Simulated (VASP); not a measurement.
Wanted: the native input for a VASP 6.6.1 run.

- Task: single point
- Functional: PBEsol
- Potentials or basis: VASP PAW PBE potentials, release 64 (Si, Ge_d)
- Cutoff: 520 eV
- k mesh: 6 × 6 × 6
- Occupations: gaussian, width 0.03 eV
- Spin: no spin polarisation
- Dipole correction: no
- Further INCAR settings: ALGO = Normal; EDIFF = 1e-06; NBANDS = 31

The structure of Si7Ge lies in POSCAR:

```
Si7Ge
1.0
    5.4653950700      0.0000000000      0.0000000000
    0.0000000000      5.4653950700      0.0000000000
    0.0000000000      0.0000000000      5.4653950700
Si Ge
7 1
Direct
    0.2526152100      0.2526152100      0.2526152100
    0.0000000000      0.5000000000      0.5000000000
    0.5000000000      0.5000000000      0.0000000000
    0.5000000000      0.0000000000      0.5000000000
    0.7473847900      0.2526152100      0.7473847900
    0.7473847900      0.7473847900      0.2526152100
    0.2526152100      0.7473847900      0.7473847900
    0.0316912279      0.0316912279      0.0316912279
```

This cell differs from its parent crystal: atom 8 (Ge) moved +0.300 Å towards its neighbour atom 1 (Si) at 2.391 Å.

These files were run (other wordings do the same):

INCAR

```
ALGO = Normal ; EDIFF = 1E-6
ENCUT = 520 ; GGA = PS
ISIF = 2 ; ISMEAR = 0
LASPH = T ; LCHARG = F
LREAL = F ; LWAVE = F
NBANDS = 31 ; NELM = 80
PREC = Accurate ; SIGMA = 0.03
```

KPOINTS

```
k-points
0
Gamma
  6 6 6
```

Potentials or basis: VASP PAW PBE potentials, release 64 (Si, Ge_d).

Command:

```sh
$ cat potpaw_PBE.64/Si/POTCAR potpaw_PBE.64/Ge_d/POTCAR > POTCAR
$ mpirun -np 1 vasp_std > vasp.out
```

It gave:

```yaml
Pressure: 0.9 GPa
Largest_force: 5.745 eV/Å
Band_gap_on_the_k_mesh: 0.21 eV
```

Caveat: the cell differs from its parent crystal (atom 8 (Ge) moved +0.300 Å towards its neighbour atom 1 (Si) at 2.391 Å); the PAW data sets were made with another functional, which shifts forces and pressure a little.

Run time: 56 s on 1 thread of Intel(R) Xeon(R) 6975P-C (Granite Rapids) (shared host), peak memory 0.33 GiB.
